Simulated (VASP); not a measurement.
# Na2LiTlBr6 (I4mm) in VASP: single point with PBEsol

Aim: the single point of Na2LiTlBr6 with PBEsol.

Program: VASP 6.6.1. These are calculated values, not measurements. Logs are shortened: lines on timing, memory, paths and dates and some standing lists are left out, and cuts for length are marked.

### 1 The cell of the first run

It takes space group I4mm (No. 107, tetragonal). The conventional cell has a = 7.557 Å, b = 7.557 Å, c = 10.688 Å, α = 90.00°, β = 90.00°, γ = 90.00°. Within 4.8 Å of Na (site symmetry 2mm) lie 12 Br at 3.67 to 3.89 Å and 4 Tl at 4.56 to 4.70 Å and 4 Li at 4.56 to 4.69 Å. Within 3.4 Å of Li (site symmetry 4mm) lie 6 Br at 2.61 to 2.65 Å. Tl (site symmetry 4mm) has 6 Br at 2.71 to 2.72 Å within 3.6 Å. Br (site symmetry m) has 1 Li at 2.63 Å and 1 Tl at 2.72 Å within 3.5 Å. Within 3.4 Å of Br (site symmetry 4mm) lie 1 Li at 2.61 Å and 1 Tl at 2.72 Å. Br (site symmetry 4mm) has 1 Li at 2.65 Å and 1 Tl at 2.71 Å within 3.5 Å.

### 2 Single point, PBEsol (atoms displaced along a vibrational mode)

File INCAR:

```
SYSTEM = Na2LiTlBr6
PREC = Accurate
ENCUT = 520
EDIFF = 1E-7
ISMEAR = 0
SIGMA = 0.05
LREAL = .FALSE.
LASPH = .TRUE.
NELM = 80
ALGO = Normal
ISIF = 2
LWAVE = .FALSE.
LCHARG = .FALSE.
GGA = PS
NBANDS = 47
```

File KPOINTS:

```
Automatic mesh
0
G
  6 6 6
  0 0 0
```

File POSCAR:

```
Na2LiTlBr6
1.0
    0.0000000000      5.3439146667      5.3439146667
    5.3439146667      0.0000000000      5.3439146667
    5.3439146667      5.3439146667      0.0000000000
Na Li Tl Br
2 1 1 6
Direct
    0.7378366321      0.7621633679      0.7378366321
    0.2378366321      0.2621633679      0.2378366321
    0.4984330371      0.5015669629      0.4984330371
   -0.0002737426      0.0002737426     -0.0002737426
    0.7478600197      0.2521399803      0.2559427111
    0.2559427111      0.2521399803      0.7478600197
    0.2559427111      0.7440572889      0.7478600197
    0.2541563679      0.7458436321      0.2541563679
    0.7460736765      0.2539263235      0.7460736765
    0.7478600197      0.7440572889      0.2559427111
```

Potentials or basis: VASP PAW PBE potentials, release 64 (Na_pv, Li_sv, Tl_d, Br).

Command:

```bash
$ cat potpaw_PBE.64/Na_pv/POTCAR potpaw_PBE.64/Li_sv/POTCAR potpaw_PBE.64/Tl_d/POTCAR potpaw_PBE.64/Br/POTCAR > POTCAR
$ mpirun -np 1 vasp_std > vasp.out
```

OUTCAR:

```text
SYSTEM = Na2LiTlBr6
   PREC = Accurate
   ENCUT = 520
   EDIFF = 1E-7
   ISMEAR = 0
   LREAL = .FALSE.
   LASPH = .TRUE.
   NELM = 80
   ISIF = 2
   GGA = PS

 ion  position               nearest neighbor table
   1  0.738  0.762  0.738-
   2  0.238  0.262  0.238-
   3  0.498  0.502  0.498-   8 2.61   6 2.63   7 2.63   5 2.63  10 2.63   9 2.65
   4  1.000  0.000  1.000-   9 2.71   6 2.72   7 2.72   5 2.72  10 2.72   8 2.72
   5  0.748  0.252  0.256-   3 2.63   4 2.72
   6  0.256  0.252  0.748-   3 2.63   4 2.72
   7  0.256  0.744  0.748-   3 2.63   4 2.72
   8  0.254  0.746  0.254-   3 2.61   4 2.72
   9  0.746  0.254  0.746-   3 2.65   4 2.71
  10  0.748  0.744  0.256-   3 2.63   4 2.72

  LATTYP: Found a face centered cubic cell.
 ALAT       =    10.6878293334

  Lattice vectors:

 A1 = (   0.0000000000,   5.3439146667,   5.3439146667)
 A2 = (   5.3439146667,   0.0000000000,   5.3439146667)
 A3 = (   5.3439146667,   5.3439146667,   0.0000000000)

Analysis of symmetry for initial positions (statically):
=====================================================================
 Subroutine PRICEL returns:
 Original cell was already a primitive cell.

 Routine SETGRP: Setting up the symmetry group for a
 face centered cubic supercell.

 Subroutine GETGRP returns: Found  8 space group operations
 (whereof  8 operations were pure point group operations)
 out of a pool of 48 trial point group operations.

The static configuration has the point symmetry C_4v.

Analysis of symmetry for dynamics (positions and initial velocities):
=====================================================================
 Subroutine PRICEL returns:
 Original cell was already a primitive cell.

 Routine SETGRP: Setting up the symmetry group for a
 face centered cubic supercell.

 Subroutine GETGRP returns: Found  8 space group operations
 (whereof  8 operations were pure point group operations)
 out of a pool of 48 trial point group operations.

The dynamic configuration has the point symmetry C_4v.

 Subroutine INISYM returns: Found  8 space group operations
 (whereof  8 operations are pure point group operations),
 and found     1 'primitive' translations

----------------------------------------------------------------------------------------

                                     Primitive cell

  volume of cell :     305.2169

  direct lattice vectors                    reciprocal lattice vectors
     0.000000000  5.343914667  5.343914667    -0.093564368  0.093564368  0.093564368
     5.343914667  0.000000000  5.343914667     0.093564368 -0.093564368  0.093564368
     5.343914667  5.343914667  0.000000000     0.093564368  0.093564368 -0.093564368

  length of vectors
     7.557436598  7.557436598  7.557436598     0.162058240  0.162058240  0.162058240

  position of ions in fractional coordinates (direct lattice)
     0.737836632  0.762163368  0.737836632
     0.237836632  0.262163368  0.237836632
     0.498433037  0.501566963  0.498433037
     0.999726257  0.000273743  0.999726257
     0.747860020  0.252139980  0.255942711
     0.255942711  0.252139980  0.747860020
     0.255942711  0.744057289  0.747860020
     0.254156368  0.745843632  0.254156368
     0.746073677  0.253926323  0.746073677
     0.747860020  0.744057289  0.255942711

  ion indices of the primitive-cell ions
   primitive index   ion index
                 1           1
                 2           2
                 3           3
                 4           4
                 5           5
                 6           6
                 7           7
                 8           8
                 9           9
                10          10

----------------------------------------------------------------------------------------

 KPOINTS: Automatic mesh

Automatic generation of k-mesh.
 Grid dimensions read from file:
 generate k-points for:    6    6    6

 Generating k-lattice:

  Cartesian coordinates                     Fractional coordinates (reciprocal lattice)
    -0.015594061  0.015594061  0.015594061     0.166666667  0.000000000  0.000000000
     0.015594061 -0.015594061  0.015594061     0.000000000  0.166666667  0.000000000
     0.015594061  0.015594061 -0.015594061     0.000000000  0.000000000  0.166666667

  Length of vectors
     0.027009707  0.027009707  0.027009707

  Shift w.r.t. Gamma in fractional coordinates (k-lattice)
     0.000000000  0.000000000  0.000000000

 Subroutine IBZKPT returns following result:
 ===========================================

 Found     30 irreducible k-points:

 Following reciprocal coordinates:
            Coordinates               Weight
  0.000000  0.000000  0.000000      1.000000
  0.166667  0.000000  0.000000      8.000000
  0.333333  0.000000  0.000000      8.000000
  0.500000  0.000000  0.000000      4.000000
  0.166667  0.166667  0.000000      4.000000
  0.166667  0.000000  0.166667      2.000000
[... 16 lines left out ...]
  0.500000  0.333333  0.166667      8.000000
  0.166667  0.500000  0.333333      8.000000
 [... further k-points ...]
   k-points           NKPTS =     30   k-points in BZ     NKDIM =     30   number of bands    NBANDS=     47
   number of dos      NEDOS =    301   number of ions     NIONS =     10
   total plane-waves  NPLWV = 175616
   dimension x,y,z NGX =    56 NGY =   56 NGZ =   56
   dimension x,y,z NGXF=   112 NGYF=  112 NGZF=  112
   ions per type =               2   1   1   6
   NGX,Y,Z   is equivalent  to a cutoff of  12.32, 12.32, 12.32 a.u.
   NGXF,Y,Z  is equivalent  to a cutoff of  24.64, 24.64, 24.64 a.u.
 SYSTEM =  Na2LiTlBr6
   PREC   = accura    normal or accurate (medium, high low for compatibility)
   ISTART =      0    job   : 0-new  1-cont  2-samecut
   ICHARG =      2    charge: 1-file 2-atom 10-const
   ISPIN  =      1    spin polarized calculation?
   LNONCOLLINEAR =      F non collinear calculations
   LSORBIT =      F    spin-orbit coupling
   LASPH  =      T    aspherical Exc in radial PAW
   ENCUT  =  520.0 eV  38.22 Ry    6.18 a.u.  14.05 14.05 14.05*2*pi/ulx,y,z
   NELM   =     80;   NELMIN=  2; NELMDL= -5     # of ELM steps
   EDIFF  = 0.1E-06   stopping-criterion for ELM
   LREAL  =      F    real-space projection
   EDIFFG = 0.1E-05   stopping-criterion for IOM
   NSW    =      0    number of steps for IOM
   IBRION =     -1    ionic relax: 0-MD 1-quasi-New 2-CG
   NFREE  =      0    steps in history (QN), initial steepest desc. (CG)
   ISIF   =      2    stress and relaxation
   ISYM   =      2    0-nonsym 1-usesym 2-fastsym
   POTIM  = 0.5000    time-step for ionic-motion
   TEBEG  =    0.0;   TEEND  =   0.0 temperature during run
   PSTRESS=    0.0 pullay stress
   NELECT =      72.0000    total number of electrons
   NUPDOWN=      -1.0000    fix difference up-down
   EMIN   =  10.00;   EMAX   =-10.00  energy-range for DOS
   EFERMI =   0.00;   METHOD = LEGACY
   ISMEAR =     0;   SIGMA  =   0.05  broadening in eV -4-tet -1-fermi 0-gaus
   EFERMI_NEDOS =   21; number of points for ismear=-14 and -15
   IALGO  =     38    algorithm
   IMIX   =      4    mixing-type and parameters
     AMIX     =   0.40;   BMIX     =  1.00
     AMIX_MAG =   1.60;   BMIX_MAG =  1.00
  volume/ion in A,a.u.               =      30.52       205.97
  Fermi-wavevector in a.u.,A,eV,Ry     =   1.011539  1.911532 13.921645  1.023212
  Thomas-Fermi vector in A             =   2.144595
   LORBIT       =      0    0 simple, 1 ext, 2 COOP (PROOUT), +10 PAW based schemes
   GGA     = PS    functional components
   LHFCALC =     F    Hartree Fock is set to
   AEXX    =    0.0000 exact exchange contribution
   IVDW    =     0    specifies the selected vdW correction
   LEPSILON=     F    determine dielectric tensor
   LRPA    =     F    only Hartree local field effects (RPA)
 non-spin polarized calculation
 Gauss-broadening in eV      SIGMA  =   0.05
  energy-cutoff  :      520.00
  volume of cell :      305.22
 maximum number of plane-waves:      8242
   NGX = 29   NGY = 29   NGZ = 29

 number of electron      72.0000008 magnetization

 Free energy of the ion-electron system (eV)
  ---------------------------------------------------
  ext. energy  EPLUGINS =         0.00000000
  ---------------------------------------------------
  free energy    TOTEN  =       -28.21408041 eV

  energy without entropy =      -28.21408041  energy(sigma->0) =      -28.21408041

 E-fermi :   0.2350     XC(G=0):  -7.8729

 val. band max:       -0.0662061669   @ k =   0.0000   0.0000   0.0000
 cond. band min:       0.5123973329   @ k =   0.0000   0.0000   0.0000
 fundamental gap:      0.5786034998
 Fermi energy:         0.2349730370

 k-point     1 :       0.0000    0.0000    0.0000
  band No.  band energies     occupation
      1     -44.1794      2.00000
      2     -23.3630      2.00000
      3     -23.3629      2.00000
      4     -23.3628      2.00000
      5     -23.3627      2.00000
      6     -23.3622      2.00000
[... 39 lines left out ...]
     46       7.6203      0.00000
     47       7.6203      0.00000

 k-point     2 :       0.1667    0.0000    0.0000
  band No.  band energies     occupation
      1     -44.1794      2.00000
      2     -23.3630      2.00000
      3     -23.3629      2.00000
      4     -23.3628      2.00000
      5     -23.3628      2.00000
      6     -23.3622      2.00000
[... 39 lines left out ...]
     46       7.7541      0.00000
     47       7.7567      0.00000

 k-point     3 :       0.3333    0.0000    0.0000
  band No.  band energies     occupation
      1     -44.1794      2.00000
      2     -23.3630      2.00000
      3     -23.3629      2.00000
      4     -23.3628      2.00000
      5     -23.3628      2.00000
      6     -23.3622      2.00000
[... 1039 lines left out ...]
     46       7.4236      0.00000
     47       7.4501      0.00000

 k-point    24 :       0.1667    0.5000    0.3333
  band No.  band energies     occupation
      1     -44.1794      2.00000
      2     -23.3630      2.00000
      3     -23.3628      2.00000
      4     -23.3628      2.00000
      5     -23.3627      2.00000
      6     -23.3623      2.00000
[... 39 lines left out ...]
     46       7.4191      0.00000
     47       7.4607      0.00000

 [... further k-points ...]
[... 5 lines left out ...]
  --------------------------------------------------------------------------------------
  -------------------------------------------------------------------------------------
  Total       -0.0139276      0.0062057     -0.0139276      0.0000000     -0.0000000     -0.0000000
  in kB       -0.0731102      0.0325759     -0.0731102      0.0000000     -0.0000000     -0.0000000
  external PRESSURE =      -0.0378815 kB  Pullay stress =       0.0000000 kB

 VOLUME and BASIS-vectors are now :
 -----------------------------------------------------------------------------
  energy-cutoff  :      520.00
  volume of cell :      305.22
      direct lattice vectors                 reciprocal lattice vectors
     0.000000000  5.343914667  5.343914667    -0.093564368  0.093564368  0.093564368
     5.343914667  0.000000000  5.343914667     0.093564368 -0.093564368  0.093564368
     5.343914667  5.343914667  0.000000000     0.093564368  0.093564368 -0.093564368

 POSITION                                       TOTAL-FORCE (eV/Angst)
 -----------------------------------------------------------------------------------
      8.01587      7.88587      8.01587         0.000000     -0.072177      0.000000
      2.67196      2.54196      2.67196         0.000000     -0.072177      0.000000
      5.34391      5.32717      5.34391         0.000000     -0.003011      0.000000
      5.34391     10.68490      5.34391         0.000000     -0.014745      0.000000
      2.71515      5.36424      5.34391         0.005537      0.039305      0.000000
      5.34391      5.36424      2.71515         0.000000      0.039305      0.005537
      7.97268      5.36424      5.34391        -0.005537      0.039305      0.000000
      5.34391      2.71638      5.34391         0.000000      0.003479      0.000000
      5.34391      7.97391      5.34391         0.000000      0.001413      0.000000
      5.34391      5.36424      7.97268         0.000000      0.039305     -0.005537
 -----------------------------------------------------------------------------------
    total drift:                                0.000003     -0.002497      0.000002

  FREE ENERGIE OF THE ION-ELECTRON SYSTEM (eV)
  ---------------------------------------------------
  free  energy   TOTEN  =       -28.2140804089 eV

  energy  without entropy=      -28.2140804089  energy(sigma->0) =      -28.21408041
```

Run time: 14 min. Hardware: 1 thread of Intel Xeon (Emerald Rapids), shared host; peak memory 0.68 GiB.

Results:

```yaml
Free_energy: -28.2141 eV
Largest_force: 0.072 eV/Å
Band_gap_on_the_k_mesh: 0.58 eV
```

Forces on the atoms (eV/Å):
```
Na   0.000 -0.072  0.000
Na   0.000 -0.072  0.000
Li   0.000 -0.003  0.000
Tl   0.000 -0.015  0.000
Br   0.006  0.039  0.000
Br   0.000  0.039  0.006
Br  -0.006  0.039  0.000
Br   0.000  0.003  0.000
Br   0.000  0.001  0.000
Br   0.000  0.039 -0.006
```

Caveat: the cell differs from its parent crystal (atoms displaced along a vibrational mode); the cutoff is under 1.25 times the usual one of these potentials, so pressure, stress and relaxed cells hold a basis-set (Pulay) error; the PAW data sets were made with another functional, which shifts forces and pressure a little; spin-orbit coupling is left out, which moves the levels of the heavy elements. A k mesh can miss the band edges.
